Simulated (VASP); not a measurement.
# MgO (Fm-3m) in VASP: a series of runs

The runs below take MgO through relaxation of cell and atoms, relaxation of the atoms, single point, with PBEsol, PBE, r2SCAN.

Program: VASP 6.6.1. These are calculated values, not measurements. Logs are shortened: lines on timing, memory, paths and dates and some standing lists are left out, and cuts for length are marked.

### Step 1. The cell of the first run

It takes space group Fm-3m (No. 225, cubic). Conventional cell: a = 4.217 Å, b = 4.217 Å, c = 4.217 Å, α = 90.00°, β = 90.00°, γ = 90.00°. Within 2.8 Å of Mg (site symmetry m-3m) lie 6 O at 2.11 Å. Within 2.8 Å of O (site symmetry m-3m) lie 6 Mg at 2.11 Å.

### Step 2. Relaxation of cell and atoms, PBEsol

INCAR

```
SYSTEM = MgO
ALGO = Normal
EDIFF = 1E-7
EDIFFG = -0.005
ENCUT = 600
GGA = PS
GGA_COMPAT = .False.
IBRION = 2
ISIF = 3
ISMEAR = 0
LASPH = .True.
LCHARG = .False.
LREAL = .False.
LWAVE = .False.
NELM = 120
NELMIN = 4
NSW = 80
PREC = Accurate
SIGMA = 0.01
```

KPOINTS

```
k-points
0
Gamma
  10 10 10
  0 0 0
```

POSCAR

```
MgO
1.0
    0.0000000000      2.1085000000      2.1085000000
    2.1085000000      0.0000000000      2.1085000000
    2.1085000000      2.1085000000      0.0000000000
Mg O
1 1
Direct
    0.0000000000      0.0000000000      0.0000000000
    0.5000000000      0.5000000000      0.5000000000
```

Potentials or basis: VASP PAW PBE potentials, release 64 (Mg, O).

Started as:

```sh
$ cat potpaw_PBE.64/Mg/POTCAR potpaw_PBE.64/O/POTCAR > POTCAR
$ mpirun -np 1 vasp_std > vasp.out
```

OUTCAR:

```text
SYSTEM = MgO
   EDIFF = 1E-7
   EDIFFG = -0.005
   ENCUT = 600
   GGA = PS
   IBRION = 2
   ISIF = 3
   ISMEAR = 0
   LASPH = .True.
   LREAL = .False.
   NELM = 120
   NELMIN = 4
   NSW = 80
   PREC = Accurate

 ion  position               nearest neighbor table
   1  0.000  0.000  0.000-   2 2.11   2 2.11   2 2.11   2 2.11   2 2.11   2 2.11
   2  0.500  0.500  0.500-   1 2.11   1 2.11   1 2.11   1 2.11   1 2.11   1 2.11

  LATTYP: Found a face centered cubic cell.
 ALAT       =     4.2170000000

  Lattice vectors:

 A1 = (   0.0000000000,   2.1085000000,   2.1085000000)
 A2 = (   2.1085000000,   0.0000000000,   2.1085000000)
 A3 = (   2.1085000000,   2.1085000000,   0.0000000000)

Analysis of symmetry for initial positions (statically):
=====================================================================
 Subroutine PRICEL returns:
 Original cell was already a primitive cell.

 Routine SETGRP: Setting up the symmetry group for a
 face centered cubic supercell.

 Subroutine GETGRP returns: Found 48 space group operations
 (whereof 48 operations were pure point group operations)
 out of a pool of 48 trial point group operations.

The static configuration has the point symmetry O_h .

Analysis of symmetry for dynamics (positions and initial velocities):
=====================================================================
 Subroutine PRICEL returns:
 Original cell was already a primitive cell.

 Routine SETGRP: Setting up the symmetry group for a
 face centered cubic supercell.

 Subroutine GETGRP returns: Found 48 space group operations
 (whereof 48 operations were pure point group operations)
 out of a pool of 48 trial point group operations.

The dynamic configuration has the point symmetry O_h .

 Subroutine INISYM returns: Found 48 space group operations
 (whereof 48 operations are pure point group operations),
 and found     1 'primitive' translations

----------------------------------------------------------------------------------------

                                     Primitive cell

  volume of cell :      18.7478

  direct lattice vectors                    reciprocal lattice vectors
     0.000000000  2.108500000  2.108500000    -0.237135404  0.237135404  0.237135404
     2.108500000  0.000000000  2.108500000     0.237135404 -0.237135404  0.237135404
     2.108500000  2.108500000  0.000000000     0.237135404  0.237135404 -0.237135404

  length of vectors
     2.981869296  2.981869296  2.981869296     0.410730569  0.410730569  0.410730569
[... 97 lines left out ...]
   EFERMI_NEDOS =   21; number of points for ismear=-14 and -15
   IALGO  =     38    algorithm
   IMIX   =      4    mixing-type and parameters
     AMIX     =   0.40;   BMIX     =  1.00
     AMIX_MAG =   1.60;   BMIX_MAG =  1.00
  volume/ion in A,a.u.               =       9.37        63.26
  Fermi-wavevector in a.u.,A,eV,Ry     =   1.232503  2.329092 20.668107  1.519063
  Thomas-Fermi vector in A             =   2.367270
   LORBIT       =      0    0 simple, 1 ext, 2 COOP (PROOUT), +10 PAW based schemes
   GGA     = PS    functional components
   LHFCALC =     F    Hartree Fock is set to
   AEXX    =    0.0000 exact exchange contribution
   IVDW    =     0    specifies the selected vdW correction
   LEPSILON=     F    determine dielectric tensor
   LRPA    =     F    only Hartree local field effects (RPA)
 conjugate gradient relaxation of ions
 non-spin polarized calculation
 Gauss-broadening in eV      SIGMA  =   0.01
  energy-cutoff  :      600.00
  volume of cell :       18.75
 maximum number of plane-waves:       636
   NGX = 11   NGY = 11   NGZ = 11

--------------------------------------- Ionic step        1  -------------------------------------------

 number of electron       8.0000005 magnetization

 Free energy of the ion-electron system (eV)
  ---------------------------------------------------
  ext. energy  EPLUGINS =         0.00000000
  ---------------------------------------------------
  free energy    TOTEN  =       -12.51533633 eV

  energy without entropy =      -12.51533633  energy(sigma->0) =      -12.51533633

------------------------ aborting loop because EDIFF is reached ----------------------------------------

  FORCE on cell =-STRESS in cart. coord.  units (eV):
  Direction    XX          YY          ZZ          XY          YZ          ZX
  --------------------------------------------------------------------------------------
  -------------------------------------------------------------------------------------
  Total       -0.1211676     -0.1211676     -0.1211676     -0.0000000      0.0000000     -0.0000000
  in kB      -10.3549062    -10.3549062    -10.3549062     -0.0000000      0.0000000     -0.0000000
  external PRESSURE =     -10.3549062 kB  Pullay stress =       0.0000000 kB
[... 59 lines left out ...]
--------------------------------------- Ionic step        3  -------------------------------------------

 number of electron       8.0000005 magnetization

 Free energy of the ion-electron system (eV)
  ---------------------------------------------------
  ext. energy  EPLUGINS =         0.00000000
  ---------------------------------------------------
  free energy    TOTEN  =       -12.51573475 eV

  energy without entropy =      -12.51573475  energy(sigma->0) =      -12.51573475

 E-fermi :   3.1606     XC(G=0): -11.3246

 val. band max:        3.0881591425   @ k =   0.0000   0.0000   0.0000
 cond. band min:       7.7532905174   @ k =   0.0000   0.0000   0.0000
 fundamental gap:      4.6651313749
 Fermi energy:         3.1605554515

 k-point     1 :       0.0000    0.0000    0.0000
  band No.  band energies     occupation
      1     -14.1326      2.00000
      2       3.0882      2.00000
      3       3.0882      2.00000
      4       3.0882      2.00000
      5       7.7533      0.00000
      6      18.7394      0.00000
      7      18.7394      0.00000
      8      18.7394      0.00000
[... 243 lines left out ...]
 k-point    24 :       0.4000    0.3000    0.0000
  band No.  band energies     occupation
      1     -12.8601      2.00000
      2      -0.5488      2.00000
      3       1.7606      2.00000
      4       1.9850      2.00000
      5      12.5824      0.00000
      6      13.1079      0.00000
      7      16.6009      0.00000
      8      21.1730      0.00000

 [... further k-points ...]

------------------------ aborting loop because EDIFF is reached ----------------------------------------

  FORCE on cell =-STRESS in cart. coord.  units (eV):
  Direction    XX          YY          ZZ          XY          YZ          ZX
  --------------------------------------------------------------------------------------
  -------------------------------------------------------------------------------------
  Total        0.0004071      0.0004071      0.0004071      0.0000000     -0.0000000     -0.0000000
  in kB        0.0350173      0.0350173      0.0350173      0.0000000     -0.0000000     -0.0000000
  external PRESSURE =       0.0350173 kB  Pullay stress =       0.0000000 kB
[... 17 lines left out ...]
  FREE ENERGIE OF THE ION-ELECTRON SYSTEM (eV)
  ---------------------------------------------------
  free  energy   TOTEN  =       -12.5157347472 eV

  energy  without entropy=      -12.5157347472  energy(sigma->0) =      -12.51573475

 reached required accuracy - stopping structural energy minimisation
```

OSZICAR:

```text
N       E                     dE             d eps       ncg     rms          rms(c)
DAV:   1     0.187169050761E+02    0.18717E+02   -0.52143E+03   840   0.101E+03
DAV:   2    -0.133950165089E+02   -0.32112E+02   -0.30961E+02   944   0.157E+02
DAV:   3    -0.138979203254E+02   -0.50290E+00   -0.50290E+00   952   0.221E+01
[... 21 lines left out ...]
DAV:   2    -0.125157378952E+02    0.26813E-03   -0.19304E-03   752   0.326E-01    0.120E-02
DAV:   3    -0.125157366333E+02    0.12619E-05   -0.16053E-05   832   0.497E-02    0.741E-03
DAV:   4    -0.125157349109E+02    0.17224E-05   -0.14173E-06   792   0.126E-02    0.164E-03
DAV:   5    -0.125157347341E+02    0.17679E-06   -0.16288E-07   408   0.323E-03    0.364E-04
DAV:   6    -0.125157347472E+02   -0.13079E-07   -0.50776E-09   408   0.789E-04
   3 F= -.12515735E+02 E0= -.12515735E+02  d E =-.398422E-03
```

CONTCAR:

```text
MgO
   1.00000000000000
    -0.0000000000000000    2.1038992580877038    2.1038992580877038
     2.1038992580877038    0.0000000000000000    2.1038992580877038
     2.1038992580877038    2.1038992580877038    0.0000000000000000
  Mg              O
     1     1
Direct
     0.0000000000000000    0.0000000000000000    0.0000000000000000
     0.5000000000000000    0.5000000000000000    0.5000000000000000

  0.00000000E+00  0.00000000E+00  0.00000000E+00
  0.00000000E+00  0.00000000E+00  0.00000000E+00
```

Run time: 12 s. Hardware: 1 thread of Intel Xeon 8481C, shared host; peak memory 0.15 GiB.

What came out:

```yaml
Free_energy: -12.5157 eV
Relaxed_volume: 9.31 Å³/atom
Relaxed_cell: a = 2.975 Å, b = 2.975 Å, c = 2.975 Å, α = 60.00°, β = 60.00°, γ = 60.00°
Space_group_after_relaxing_to_0.1_Å: Fm-3m (No. 225)
Energy_gained_by_relaxing: 0.2 meV/atom
Ionic_steps: 3
Pressure_after_relaxing: 0.0 GPa
Band_gap_on_the_k_mesh: 4.67 eV
```

The path:
```csv
step,energy change (eV),largest force (eV/Å),pressure (GPa),volume (Å³)
1,0.0000,0.0000,-1.04,18.75
2,-0.0004,0.0000,0.36,18.58
3,-0.0004,0.0000,0.00,18.63
```

Final structure:
```xyz
2
Lattice="0.0000 2.1039 2.1039 2.1039 0.0000 2.1039 2.1039 2.1039 0.0000" Properties=species:S:1:pos:R:3 pbc="T T T"
Mg    0.0000    0.0000    0.0000
O     2.1039    2.1039    2.1039
```

Levels at points of the mesh, in eV from the valence-band top:
```csv
k point,band 1,band 2,band 3,band 4,band 5,band 6,band 7,band 8
"(0.00, 0.00, 0.00)",-17.22,0.00,0.00,0.00,4.67,15.65,15.65,15.65
"(0.50, 0.00, 0.00)",-15.90,-4.69,-0.67,-0.67,7.77,12.54,16.21,16.21
"(0.50, 0.50, 0.00)",-15.63,-4.16,-1.37,-1.37,8.93,9.91,13.00,18.89
```

Caveat: the PAW data sets were made with another functional, which shifts forces and pressure a little.

### Step 3. Relaxation of the atoms, PBE

INCAR

```
SYSTEM = MgO
PREC = Accurate
ENCUT = 520
EDIFF = 1E-7
ISMEAR = 0
SIGMA = 0.01
LREAL = .False.
LASPH = .True.
NELM = 120
ALGO = Normal
ISIF = 2
LWAVE = .False.
LCHARG = .False.
GGA = PE
IBRION = 2
NSW = 80
EDIFFG = -0.002
GGA_COMPAT = .False.
NELMIN = 4
```

KPOINTS

```
regular mesh
0
Gamma
  10 10 10
  0 0 0
```

POSCAR is that of step 2.

Potentials or basis: VASP PAW PBE potentials, release 64 (Mg, O).

Started as:

```sh
$ cat potpaw_PBE.64/Mg/POTCAR potpaw_PBE.64/O/POTCAR > POTCAR
$ mpirun -np 1 vasp_std > vasp.out
```

Wall time 6.2 s (1 thread of Intel Xeon 8481C, shared host); peak memory 0.14 GiB.

Results (log left out):

```
Free energy             : -11.9071 eV
Pressure after relaxing : 3.4 GPa
Band gap on the k mesh  : 4.69 eV
```

Final structure:
```cif
data_structure
_symmetry_space_group_name_H-M 'P 1'
_symmetry_Int_Tables_number 1
_cell_length_a 2.9819
_cell_length_b 2.9819
_cell_length_c 2.9819
_cell_angle_alpha 60.000
_cell_angle_beta 60.000
_cell_angle_gamma 60.000
_cell_volume 18.75
loop_
_atom_site_label
_atom_site_type_symbol
_atom_site_fract_x
_atom_site_fract_y
_atom_site_fract_z
_atom_site_occupancy
Mg1 Mg 0.00000 0.00000 0.00000 1
O1 O 0.50000 0.50000 0.50000 1
```

Levels at points of the mesh, in eV from the valence-band top:
```tsv
k point	band 2	band 3	band 4	band 5	band 6	band 7
(0.00, 0.00, 0.00)	0.00	0.00	0.00	4.69	15.78	15.78
(0.50, 0.00, 0.00)	-4.60	-0.65	-0.65	7.87	12.57	16.27
(0.50, 0.50, 0.00)	-4.07	-1.34	-1.34	9.12	9.93	13.06
```

Caveat: the relaxation stopped at its first step, so nothing moved.

### Step 4. Single point, r2SCAN

This run uses another cell than the first one, of 9.29 Å³/atom.

POSCAR

```
MgO
1.0
    0.0000000000      2.1021675392      2.1021675392
    2.1021675392      0.0000000000      2.1021675392
    2.1021675392      2.1021675392      0.0000000000
Mg O
1 1
Direct
    0.0000000000      0.0000000000      0.0000000000
    0.5000000000      0.5000000000      0.5000000000
```

INCAR.step1

```
SYSTEM = MgO
PREC = Accurate
ENCUT = 660
ISMEAR = 0
SIGMA = 0.01
LREAL = .FALSE.
LASPH = .TRUE.
NELM = 120
NBANDS = 11
GGA = PE
ALGO = Normal
EDIFF = 1E-5
LWAVE = .TRUE.
LCHARG = .FALSE.
GGA_COMPAT = .FALSE.
```

INCAR.step2

```
SYSTEM = MgO
PREC = Accurate
ENCUT = 660
EDIFF = 1E-6
ISMEAR = 0
SIGMA = 0.01
LREAL = .FALSE.
LASPH = .TRUE.
NELM = 120
ALGO = Normal
ISIF = 2
LWAVE = .FALSE.
LCHARG = .FALSE.
METAGGA = R2SCAN
LMIXTAU = .TRUE.
NBANDS = 11
ISTART = 1
GGA_COMPAT = .FALSE.
```

KPOINTS

```
regular mesh
0
G
  10 10 10
  0 0 0
```

Started as:

```sh
$ cat potpaw_PBE.64/Mg/POTCAR potpaw_PBE.64/O/POTCAR > POTCAR
$ cp INCAR.step1 INCAR
$ mpirun -np 1 vasp_std > vasp.out
$ cp INCAR.step2 INCAR
$ mpirun -np 1 vasp_std > vasp.out
```

Run time: 2.2 min. Hardware: 1 thread of Intel Xeon 8481C, shared host; peak memory 0.17 GiB.

It converged, with:

| Property | Result |
| --- | --- |
| Free energy | -16.1675 eV |
| Pressure | -1.4 GPa |
| Band gap on the k mesh | 5.66 eV |

Levels at points of the mesh, in eV from the valence-band top:
```csv
k point,band 1,band 2,band 3,band 4,band 5,band 6,band 7,band 8,band 9
"(0.00, 0.00, 0.00)",-18.23,0.00,0.00,0.00,5.66,16.87,16.87,16.87,21.04
"(0.50, 0.00, 0.00)",-16.97,-4.63,-0.68,-0.68,8.84,13.87,17.49,17.49,22.47
"(0.50, 0.50, 0.00)",-16.71,-4.12,-1.38,-1.38,10.05,11.13,14.35,20.46,20.46
```

Caveat: the PAW data sets were made with another functional, which shifts forces and pressure a little.

### Step 5. Summary

| task | level | cell | cutoff (eV) | gap on the mesh (eV) | pressure (GPa) |
| --- | --- | --- | --- | --- | --- |
| relaxation of cell and atoms | PBEsol | relaxed from a = 2.982 Å, angles 60.0°, 2 atoms | 600 | 4.67 | 0.0 |
| relaxation of the atoms | PBE | atoms relaxed from a = 2.982 Å, angles 60.0°, 2 atoms | 520 | 4.69 | 3.4 |
| single point | r2SCAN | a = 2.973 Å, angles 60.0°, 2 atoms | 660 | 5.66 | -1.4 |

Alike in all rows: potentials or basis VASP PAW PBE potentials, release 64 (Mg, O); no spin polarisation; k mesh 10 × 10 × 10; smearing gaussian 0.01 eV.

Caveats: the PAW data sets were made with another functional, which shifts forces and pressure a little (at least some runs); the relaxation stopped at its first step, so nothing moved (at least some runs).

Absolute energies hang on the potentials; compare differences alone.
